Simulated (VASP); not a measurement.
A run of VASP 6.6.1 is set up as follows.

Contents of INCAR:

```
PREC = Accurate
ENCUT = 520
EDIFF = 1E-8
ISMEAR = -1
SIGMA = 0.01
LREAL = Auto
LASPH = True
NELM = 200
ALGO = Normal
ISIF = 2
LWAVE = False
LCHARG = False
ISPIN = 2
MAGMOM = 0 0 0 0 0 0 0 0 0 0 0 0 0 0 0 0.02 0.02 0.05 0.53 0.39 0.01 0.05 0 0.4 0.01 0.05 0 0.01 0.01 0 0
LORBIT = 11
NUPDOWN = 2.0
GGA = PE
LEFG = True
NBANDS = 88
GGA_COMPAT = False
ISYM = -1
KPAR = 1
```

Contents of KPOINTS:

```
explicit points
4
Reciprocal
  0.25000000   0.25000000   0.25000000 2
  0.25000000   0.25000000   0.75000000 2
  0.25000000   0.75000000   0.25000000 2
  0.25000000   0.75000000   0.75000000 2
```

The input POSCAR:

```
Al15N15O
1.0
    6.2595139128      0.0000000578      0.0000000000
   -3.1297570064      5.4208980350      0.0000000000
    0.0000000000      0.0000000000     10.0348065929
Al O N
15 1 15
Direct
    0.3339123795      0.1683018025      0.2517760681
    0.3369962463      0.1662624925      0.7511146112
    0.1673217804      0.3356418593      1.0004185739
    0.3394946221      0.6696261860      0.2519266031
    0.1714819036      0.8354260705      0.4981343096
    0.3385648692      0.6758112882      0.7479443652
    0.1674906643      0.8345954502      1.0013803480
    0.8319788318      0.1623902215      0.2511249460
    0.6666813861      0.3312279981      0.4981366181
    0.8279957865      0.1650328994      0.7479241860
    0.6678430960      0.3355040973      1.0012595438
    0.8356523273      0.6668119480      0.2488670953
    0.6723335759      0.8280449870      0.5026429229
    0.8362514021      0.6673505895      0.7499191331
    0.6692843362      0.8336600688      0.9985635055
    0.3421019599      0.1605606561      0.4355078944
    0.1686986783      0.3329767961      0.1919601994
    0.3333924827      0.1690216681      0.9410079291
    0.1691380412      0.3353294900      0.7131641158
    0.3604773803      0.7074748613      0.4355281913
    0.1705840326      0.8346176374      0.1902835406
    0.3338025482      0.6706717128      0.9394790556
    0.1701864340      0.8372068043      0.6875606985
    0.7918554252      0.1394290798      0.4347417453
    0.6675407753      0.3320620738      0.1900639439
    0.8320667495      0.1694248868      0.9393481078
    0.6663166272      0.3331140239      0.6874519800
    0.8374463252      0.6648825438      0.4391098873
    0.6712807745      0.8302606496      0.1859020815
    0.8350366376      0.6680176348      0.9388764105
    0.6713684472      0.8323485134      0.6923063341
```

Potentials or basis: VASP PAW PBE potentials, release 64 (Al, O, N).

Command:

```console
$ cat potpaw_PBE.64/Al/POTCAR potpaw_PBE.64/O/POTCAR potpaw_PBE.64/N/POTCAR > POTCAR
$ mpirun -np 4 vasp_std > vasp.out
```

**Question.** What does it give for the largest force?

**Answer.** 0.364 eV/Å.

**Question.** Predict the pressure.

**Answer.** 0.8 GPa.

Forces on the atoms (eV/Å):
```
Al   0.099 -0.052 -0.115
Al   0.079 -0.034 -0.109
Al  -0.146  0.066 -0.142
Al   0.077 -0.155 -0.290
Al  -0.227  0.171  0.013
Al   0.112 -0.193 -0.003
Al  -0.080  0.077 -0.131
Al   0.164  0.001 -0.239
Al  -0.197  0.064 -0.008
Al   0.230  0.013 -0.017
Al  -0.090  0.027 -0.137
Al   0.137 -0.083 -0.124
Al   0.163 -0.053  0.190
Al   0.132 -0.095 -0.089
Al  -0.165  0.096 -0.145
O    0.302 -0.204  0.001
N   -0.205  0.135  0.126
N    0.199 -0.103  0.112
N   -0.249  0.097  0.138
N   -0.070 -0.193  0.012
N   -0.194  0.084  0.151
N    0.163 -0.088  0.110
N   -0.149  0.102  0.064
N    0.114  0.215  0.039
N   -0.166  0.114  0.154
N    0.180 -0.113  0.137
N   -0.174  0.083  0.081
N    0.114 -0.066  0.105
N   -0.176  0.113  0.123
N    0.199 -0.117  0.099
N   -0.178  0.089 -0.109
```

Caveat: without QUAD_EFG the Cq values of the log hold for a quadrupole moment of 1 mb, not for the nuclei; the total moment is fixed, so each spin has its own Fermi level and the state may be an excited one.

The VASP run behind this (31 atoms in its input) took 2.9 min (wall time) on 4 MPI ranks of Intel Xeon 6975P-C (Granite Rapids). The host was shared, so the time is rough.
